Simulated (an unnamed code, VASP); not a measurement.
## Al4VN5: VASP beside the unnamed code

```
CELL_PARAMETERS angstrom
2.00632 2.03538 4.05309
-2.08152 -2.05701 4.10148
6.12597 -4.11085 1.99306
ATOMIC_POSITIONS crystal
N 0.95119 0.74097 0.59493
N 0.85117 0.25791 0.80373
N 0.34561 0.73096 0.80818
N 0.75113 0.74885 0.00268
N 0.15329 0.74935 0.19930
N 0.05090 0.25035 0.39606
N 0.55733 0.75101 0.39760
N 0.45657 0.26811 0.59040
N 0.24497 0.24816 0.00100
N 0.64903 0.24976 0.19933
Al 0.09400 0.50383 0.80392
Al 0.99404 0.00011 0.00296
Al 0.40123 0.99958 0.19935
Al 0.30123 0.50161 0.39722
Al 0.80830 0.99908 0.39577
Al 0.70815 0.49509 0.59483
Al 0.50112 0.49742 0.00134
Al 0.90109 0.49954 0.19941
V 0.21429 0.00135 0.61647
V 0.58843 0.99749 0.78198
```

Alike in both runs: functional PBE; k mesh 5 × 4 × 3; occupations gaussian, width 0.1 eV; no spin polarisation.

The unnamed code relaxed the structure, and its values are those at the end. VASP's run is a single point on that final structure, the one shown.

|  | VASP | unnamed code |
| --- | --- | --- |
| version | VASP 6.6.1 | unnamed code |
| potentials or method | VASP PAW PBE potentials, release 64 (N, Al, V_sv) | scalar-relativistic, plane waves, PAW |
| plane-wave cutoff (eV) | 520 | 420 |
| valence electrons in the cell | 100 | 100 |

|  | VASP | unnamed code | unnamed code less VASP |
| --- | --- | --- | --- |
| gap on the k mesh at the Fermi level (eV) | none | none | - |
| pressure (GPa) | -0.1 | -0.1 | +0.05 |
| rms of the force components (eV/Å) | 0.016 | 0.012 | -0.0043 |

A gap of «none» marks a metal or a gap that the smearing closes. With one functional, cell and mesh, what is left measures potentials, basis and numerics. The unnamed code's warnings: displaced walk ended near start symmetry, relaxation start displaced.

Cost of the runs:

|  | VASP | unnamed code |
| --- | --- | --- |
| wall time | not given | 84 s |
| run on | 1 core | 4 threads |
| processor | AMD EPYC 7R13 (Zen 3) | Intel Xeon at 2.5 GHz (Skylake/Cascade Lake) |
| launch command | `mpirun -np 1 vasp_std > vasp.out` | `dft run input.yaml --threads 4 --pin off --max-ram 9216MiB --backend cpu --events-out ev --progress --plain --runs-dir out` |

Each time is that of a single run on a shared host, so it is rough. The unnamed code's time covers its whole relaxation, of 4 steps. The unnamed code was a development build.
